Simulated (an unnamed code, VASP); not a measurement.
## Two plane-wave programs on Al3Cu

INCAR

```
SYSTEM = Al3Cu
PREC = Accurate ; ENCUT = 520
EDIFF = 1E-6 ; ISMEAR = 0
SIGMA = 0.15 ; LREAL = .FALSE.
LASPH = .TRUE. ; NELM = 60
ALGO = Fast ; ISIF = 2
LWAVE = .FALSE. ; LCHARG = .FALSE.
GGA = PS ; NBANDS = 18
```

KPOINTS

```
regular mesh
0
G
  14 14 14
  0 0 0
```

POSCAR

```
Al3Cu
1.0
    3.8949377100      0.1011672132      0.1011672132
    0.1011672132      3.8949377100      0.1011672132
    0.1011672132      0.1011672132      3.8949377100
Al Cu
3 1
Direct
    0.0000000000      0.5000000000      0.5000000000
    0.5000000000      0.0000000000      0.5000000000
    0.5000000000      0.5000000000      0.0000000000
    0.0000000000      0.0000000000      0.0000000000
```

Input for the unnamed code:

```yaml
crystal:
  lattice:
    - [3.89493771, 0.1011672132, 0.1011672132]
    - [0.1011672132, 3.89493771, 0.1011672132]
    - [0.1011672132, 0.1011672132, 3.89493771]
  atoms:
    - { symbol: Al, position: [0.0, 0.5, 0.5] }
    - { symbol: Al, position: [0.5, 0.0, 0.5] }
    - { symbol: Al, position: [0.5, 0.5, 0.0] }
    - { symbol: Cu, position: [0.0, 0.0, 0.0] }
basis:
  ecutwfc: 420
kpoints:
  mp_grid: { grid: [14, 14, 14] }
hamiltonian:
  xc: pbesol
scf:
  occupations: { method: gaussian, width: 0.15 }
output:
  forces: true
  stress: true
  eigenvalues: true
```

Alike in both runs: task single point; functional PBEsol; k mesh 14 × 14 × 14; occupations gaussian, width 0.15 eV; no spin polarisation.

```csv
,VASP,unnamed code
version,VASP 6.6.1,unnamed code
potentials or method,"VASP PAW PBE potentials, release 64 (Al, Cu)","scalar-relativistic, plane waves, PAW"
plane-wave cutoff (eV),520,420
valence electrons in the cell,20,28
```

The unnamed code gave:

- gap on the k mesh at the Fermi level (eV): none
- pressure (GPa): 0.6
- traceless stress, the component that is largest in VASP (GPa): -1.70

Problem. What did VASP give for the same quantities?

Solution. gap on the k mesh at the Fermi level (eV): none; pressure (GPa): 0.8; traceless stress, the component that is largest in VASP (GPa): -1.73.

VASP's potentials were made for PBE, not for PBEsol. A gap of «none» marks a metal or a gap that the smearing closes. The functional is the same, so the differences come from potentials, cutoffs and numerics. VASP's potentials hold 20 valence electrons a cell and the unnamed code's 28, so a difference there can come from the potentials and not from the codes.

Cost of the runs:

- unnamed code: 7 s of wall time on 1 thread of an AMD EPYC 9R45 (Zen 5), started by `dft run input.yaml --threads 1 --pin off --max-ram 2560MiB --backend cpu --events-out ev --progress --plain --runs-dir out`.

Each run was timed once on a shared host, so it is rough. A run may also have computed things that aren't shown. The unnamed code was a development build. These times show the scale of the cost.
